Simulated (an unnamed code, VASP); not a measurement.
WS2 in VASP and in the unnamed code

```
W S
1.0
     3.10419    0.00000    0.00000
    -1.55210    2.68831    0.00000
     0.00000    0.00000   24.21115
W S
2 4
Cartesian
  0.0000 1.7922 15.3636
  1.5521 0.8961 8.8476
  0.0000 1.7922 7.2383
  1.5521 0.8961 13.7531
  0.0000 1.7922 10.4580
  1.5521 0.8961 16.9728
```

Alike in both runs: task single point; functional PBEsol; k mesh 12 × 12 × 2; occupations gaussian, width 0.05 eV; no spin polarisation.

|  | VASP | unnamed code |
| --- | --- | --- |
| version | VASP 6.6.1 | unnamed code |
| potentials or method | VASP PAW PBE potentials, release 64 (W_sv, S) | scalar-relativistic, plane waves, PAW |
| plane-wave cutoff (eV) | 520 | 420 |
| valence electrons in the cell | 52 | 52 |

The unnamed code gave:

| Item | Value |
| --- | --- |
| gap on the k mesh at the Fermi level (eV) | 1.60 |
| least direct gap on the mesh (eV) | 2.18 |
| rms of the force components (eV/Å) | 0.251 |

Q: Which values does VASP return?

A: gap on the k mesh at the Fermi level (eV): 1.60; least direct gap on the mesh (eV): 2.19; rms of the force components (eV/Å): 0.242.

VASP's potentials were made for PBE, not for PBEsol, and the unnamed code warns of the same on its side. Atom by atom the forces differ by 0.009 eV/Å (rms over components). With one functional, cell and mesh, what is left measures potentials, basis and numerics.

Spin-orbit coupling is off throughout.

Cost of the runs:

|  | VASP | unnamed code |
| --- | --- | --- |
| wall time | not given | 17 s |
| run on | 1 core | 2 threads |
| processor | Intel Xeon Platinum 8488C (Sapphire Rapids) | Arm Neoverse N1 |
| launch command | `mpirun -np 1 vasp_std > vasp.out` | `dft run input.yaml --threads 2 --pin off --max-ram 4096MiB --backend cpu --events-out ev --progress --plain --runs-dir out` |

Each run was timed once on a shared host, so it is rough. A run may also have computed things that aren't shown. The unnamed code was a development build.
